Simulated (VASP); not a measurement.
# InP3 (R-3m) in VASP: notebook

The runs below take InP3 through relaxation of shape and atoms at fixed volume, relaxation of cell and atoms, with PBEsol.

Program: VASP 6.6.1. These are calculated values, not measurements. Logs are shortened: lines on timing, memory, paths and dates and some standing lists are left out, and cuts for length are marked.

**1. The cell of the first run**

The structure is trigonal, space group R-3m (No. 166). Conventional cell: a = 7.309 Å, b = 7.309 Å, c = 9.556 Å, α = 90.00°, β = 90.00°, γ = 120.00°. Within 3.4 Å of In (site symmetry 3m) lie 6 P at 2.59 to 2.80 Å. Within 2.9 Å of P (site symmetry m) lie 2 P at 2.19 Å and 2 In at 2.59 to 2.80 Å.

**2. Relaxation of shape and atoms at fixed volume, PBEsol (18.42 Å³/atom)**

Contents of INCAR:

```
PREC = Accurate
ENCUT = 600
EDIFF = 1E-6
ISMEAR = 0
SIGMA = 0.1
LREAL = False
LASPH = True
NELM = 80
ALGO = Normal
ISIF = 4
LWAVE = False
LCHARG = False
GGA = PS
IBRION = 2
NSW = 50
EDIFFG = -0.01
```

Contents of KPOINTS:

```
Automatic mesh
0
Gamma
  6 6 6
```

Contents of POSCAR:

```
InP3
1.0
    3.6545062968      2.1099301942      3.1854893681
   -3.6545062968      2.1099301942      3.1854893681
    0.0000000000     -4.2198603884      3.1854893682
In P
2 6
Direct
    0.2749767908      0.2749767908      0.2749767908
    0.7250232092      0.7250232092      0.7250232092
    0.7929932733      0.2399267243      0.7929932733
    0.7929932733      0.7929932733      0.2399267243
    0.2399267243      0.7929932733      0.7929932733
    0.2070067267      0.7600732757      0.2070067267
    0.7600732757      0.2070067267      0.2070067267
    0.2070067267      0.2070067267      0.7600732757
```

Potentials or basis: VASP PAW PBE potentials, release 64 (In_d, P).

Command:

```sh
cat potpaw_PBE.64/In_d/POTCAR potpaw_PBE.64/P/POTCAR > POTCAR
mpirun -np 1 vasp_std > vasp.out
```

OUTCAR:

```text
PREC = Accurate
   ENCUT = 600
   EDIFF = 1E-6
   ISMEAR = 0
   LREAL = False
   LASPH = True
   NELM = 80
   ISIF = 4
   GGA = PS
   IBRION = 2
   NSW = 50
   EDIFFG = -0.01

 ion  position               nearest neighbor table
   1  0.275  0.275  0.275-   6 2.59   7 2.59   8 2.59   6 2.80   7 2.80   8 2.80
   2  0.725  0.725  0.725-   3 2.59   5 2.59   4 2.59   3 2.80   5 2.80   4 2.80
   3  0.793  0.240  0.793-   8 2.19   7 2.19   2 2.59   2 2.80
   4  0.793  0.793  0.240-   6 2.19   7 2.19   2 2.59   2 2.80
   5  0.240  0.793  0.793-   8 2.19   6 2.19   2 2.59   2 2.80
   6  0.207  0.760  0.207-   4 2.19   5 2.19   1 2.59   1 2.80
   7  0.760  0.207  0.207-   4 2.19   3 2.19   1 2.59   1 2.80
   8  0.207  0.207  0.760-   3 2.19   5 2.19   1 2.59   1 2.80

  LATTYP: Found a trigonal (rhomboedric) cell.
 ALAT       =     5.2872076006
 COS(alpha) =     0.0444911842

  Lattice vectors:

 A1 = (   3.6545062968,   2.1099301942,   3.1854893681)
 A2 = (  -3.6545062968,   2.1099301942,   3.1854893681)
 A3 = (   0.0000000000,  -4.2198603884,   3.1854893682)

Analysis of symmetry for initial positions (statically):
=====================================================================
 Subroutine PRICEL returns:
 Original cell was already a primitive cell.

 Routine SETGRP: Setting up the symmetry group for a
 trigonal (rhombohedral) supercell.

 Subroutine GETGRP returns: Found 12 space group operations
 (whereof 12 operations were pure point group operations)
 out of a pool of 12 trial point group operations.

The static configuration has the point symmetry D_3d.

Analysis of symmetry for dynamics (positions and initial velocities):
=====================================================================
 Subroutine PRICEL returns:
 Original cell was already a primitive cell.

 Routine SETGRP: Setting up the symmetry group for a
 trigonal (rhombohedral) supercell.

 Subroutine GETGRP returns: Found 12 space group operations
 (whereof 12 operations were pure point group operations)
 out of a pool of 12 trial point group operations.

The dynamic configuration has the point symmetry D_3d.

 Subroutine INISYM returns: Found 12 space group operations
 (whereof 12 operations are pure point group operations),
 and found     1 'primitive' translations

[... 105 lines left out ...]
   NELM   =     80;   NELMIN=  2; NELMDL= -5     # of ELM steps
   EDIFF  = 0.1E-05   stopping-criterion for ELM
   LREAL  =      F    real-space projection
   EDIFFG = -.1E-01   stopping-criterion for IOM
   NSW    =     50    number of steps for IOM
   IBRION =      2    ionic relax: 0-MD 1-quasi-New 2-CG
   NFREE  =      1    steps in history (QN), initial steepest desc. (CG)
   ISIF   =      4    stress and relaxation
   ISYM   =      2    0-nonsym 1-usesym 2-fastsym
   POTIM  = 0.5000    time-step for ionic-motion
   TEBEG  =    0.0;   TEEND  =   0.0 temperature during run
   PSTRESS=    0.0 pullay stress
   NELECT =      56.0000    total number of electrons
   NUPDOWN=      -1.0000    fix difference up-down
   EMIN   =  10.00;   EMAX   =-10.00  energy-range for DOS
   EFERMI =   0.00;   METHOD = LEGACY
   ISMEAR =     0;   SIGMA  =   0.10  broadening in eV -4-tet -1-fermi 0-gaus
   EFERMI_NEDOS =   21; number of points for ismear=-14 and -15
   IALGO  =     38    algorithm
   IMIX   =      4    mixing-type and parameters
     AMIX     =   0.40;   BMIX     =  1.00
     AMIX_MAG =   1.60;   BMIX_MAG =  1.00
  volume/ion in A,a.u.               =      18.42       124.32
  Fermi-wavevector in a.u.,A,eV,Ry     =   1.185758  2.240758 19.130095  1.406022
  Thomas-Fermi vector in A             =   2.321945
   LORBIT       =      0    0 simple, 1 ext, 2 COOP (PROOUT), +10 PAW based schemes
   GGA     = PS    functional components
   LHFCALC =     F    Hartree Fock is set to
   AEXX    =    0.0000 exact exchange contribution
   IVDW    =     0    specifies the selected vdW correction
   LEPSILON=     F    determine dielectric tensor
   LRPA    =     F    only Hartree local field effects (RPA)
 conjugate gradient relaxation of ions
 non-spin polarized calculation
 Gauss-broadening in eV      SIGMA  =   0.10
  energy-cutoff  :      600.00
  volume of cell :      147.38
 maximum number of plane-waves:      4962
   NGX = 21   NGY = 21   NGZ = 21

--------------------------------------- Ionic step        1  -------------------------------------------

 number of electron      56.0000015 magnetization

 Free energy of the ion-electron system (eV)
  ---------------------------------------------------
  ext. energy  EPLUGINS =         0.00000000
  ---------------------------------------------------
  free energy    TOTEN  =       -41.21512629 eV

  energy without entropy =      -41.21141037  energy(sigma->0) =      -41.21326833

------------------------ aborting loop because EDIFF is reached ----------------------------------------

  FORCE on cell =-STRESS in cart. coord.  units (eV):
  Direction    XX          YY          ZZ          XY          YZ          ZX
  --------------------------------------------------------------------------------------
  -------------------------------------------------------------------------------------
  Total        4.9261079      4.9261079      4.1844610      0.0000000     -0.0000000      0.0000000
  in kB       53.5538002     53.5538002     45.4910428      0.0000000     -0.0000000      0.0000000
  external PRESSURE =      50.8662144 kB  Pullay stress =       0.0000000 kB
[... 323 lines left out ...]
--------------------------------------- Ionic step        9  -------------------------------------------

 number of electron      56.0000003 magnetization

 Free energy of the ion-electron system (eV)
  ---------------------------------------------------
  ext. energy  EPLUGINS =         0.00000000
  ---------------------------------------------------
  free energy    TOTEN  =       -41.22669624 eV

  energy without entropy =      -41.22271165  energy(sigma->0) =      -41.22470395

 E-fermi :   7.6408     XC(G=0): -10.6899

 val. band max:        7.5093845649   @ k =   0.0000   0.0000   0.0000
 cond. band min:       7.6579094741   @ k =   0.5000   0.5000   0.0000
 fundamental gap:      0.1485249092
 Fermi energy:         7.6408063589

 k-point     1 :       0.0000    0.0000    0.0000
  band No.  band energies     occupation
      1      -7.0251      2.00000
      2      -6.9742      2.00000
      3      -6.9742      2.00000
      4      -6.7882      2.00000
      5      -6.7882      2.00000
      6      -6.6833      2.00000
[... 853 lines left out ...]
     32      10.3748      0.00000
     33      10.9576      0.00000

 [... further k-points ...]
[... 5 lines left out ...]
  --------------------------------------------------------------------------------------
  -------------------------------------------------------------------------------------
  Total        3.8691932      3.8691932      3.8656712      0.0000000     -0.0000000      0.0000000
  in kB       42.0636341     42.0636341     42.0253445      0.0000000     -0.0000000      0.0000000
  external PRESSURE =      42.0508709 kB  Pullay stress =       0.0000000 kB
[... 23 lines left out ...]
  FREE ENERGIE OF THE ION-ELECTRON SYSTEM (eV)
  ---------------------------------------------------
  free  energy   TOTEN  =       -41.2266962408 eV

  energy  without entropy=      -41.2227116526  energy(sigma->0) =      -41.22470395

 reached required accuracy - stopping structural energy minimisation
```

OSZICAR:

```text
N       E                     dE             d eps       ncg     rms          rms(c)
DAV:   1     0.515609808445E+03    0.51561E+03   -0.27310E+04  2112   0.205E+03
DAV:   2     0.313158498462E+02   -0.48429E+03   -0.47490E+03  2177   0.478E+02
[... 68 lines left out ...]
DAV:   1    -0.412252997089E+02    0.12605E-02   -0.55105E-01  2595   0.329E+00    0.201E-01
DAV:   2    -0.412267377398E+02   -0.14380E-02   -0.15489E-02  3219   0.101E+00    0.815E-02
DAV:   3    -0.412267153204E+02    0.22419E-04   -0.14588E-04  2769   0.112E-01    0.625E-02
DAV:   4    -0.412266973139E+02    0.18006E-04   -0.42654E-05  3257   0.744E-02    0.237E-02
DAV:   5    -0.412266962247E+02    0.10892E-05   -0.99387E-06  2888   0.229E-02    0.873E-03
DAV:   6    -0.412266962408E+02   -0.16167E-07   -0.54010E-07  1378   0.603E-03
   9 F= -.41226696E+02 E0= -.41224704E+02  d E =-.741643E-03
```

It took 6.7 min on 1 thread of Intel Xeon 6975P-C (Granite Rapids), shared host; peak memory 0.36 GiB.

Results:

* Free energy: -41.2267 eV
* Energy gained by relaxing: 1.4 meV/atom
* Ionic steps: 9
* Pressure after relaxing: 4.2 GPa
* Band gap on the k mesh: zero (bands 28 and 29 overlap by 0.39 eV)

Forces on the atoms (eV/Å):
```
In   0.000  0.000  0.001
In   0.000  0.000 -0.001
P    0.001 -0.001  0.002
P    0.000  0.001  0.002
P   -0.001 -0.001  0.002
P   -0.001  0.001 -0.002
P    0.001  0.001 -0.002
P    0.000 -0.001 -0.002
```

The path:
```tsv
step	energy change (eV)	largest force (eV/Å)	pressure (GPa)	volume (Å³)
1	0.0000	0.2391	5.09	147.38
2	-0.0099	0.0225	4.37	147.38
3	-0.0100	0.0291	4.32	147.38
4	-0.0106	0.0198	4.29	147.38
5	-0.0108	0.0377	4.26	147.38
6	-0.0110	0.0315	4.26	147.38
7	-0.0114	0.0161	4.22	147.38
8	-0.0114	0.0161	4.18	147.38
9	-0.0116	0.0025	4.21	147.38
```

Final structure:
```
In P
1.0
     3.66945    2.11856    3.15960
    -3.66945    2.11856    3.15960
     0.00000   -4.23711    3.15960
In P
2 6
Cartesian
  0.0000 0.0000 2.6237
  0.0000 0.0000 6.8552
  2.0290 -1.1714 5.7547
  0.0000 2.3428 5.7547
  -2.0290 -1.1714 5.7547
  -2.0290 1.1714 3.7241
  2.0290 1.1714 3.7241
  0.0000 -2.3429 3.7241
```

Levels at points of the mesh, in eV from the Fermi level:
| k point | band 24 | band 25 | band 26 | band 27 | band 28 | band 29 | band 30 | band 31 | band 32 | band 33 |
| --- | --- | --- | --- | --- | --- | --- | --- | --- | --- | --- |
| (0.00, 0.00, 0.00) | -2.50 | -2.50 | -2.13 | -0.79 | -0.79 | -0.13 | 0.20 | 1.74 | 2.20 | 2.20 |
| (0.50, 0.00, 0.00) | -2.77 | -2.59 | -1.76 | -1.28 | -1.06 | 0.08 | 2.42 | 2.60 | 3.30 | 3.31 |
| (0.50, 0.50, 0.00) | -2.61 | -1.52 | -0.84 | -0.69 | 0.02 | 1.13 | 1.31 | 2.12 | 2.16 | 3.79 |
| (0.50, 0.50, 0.50) | -1.01 | 0.04 | 0.04 | 0.15 | 0.15 | 1.57 | 1.72 | 1.72 | 1.73 | 1.73 |

Caveat: semilocal functionals underestimate gaps, and a narrow one can read as zero; the PAW data sets were made with another functional, which shifts forces and pressure a little; spin-orbit coupling is left out, which moves the levels of the heavy elements.

(Part 1 of 2 ends here.)

The gap in the log of VASP goes by the Fermi energy; the results here count the filled bands.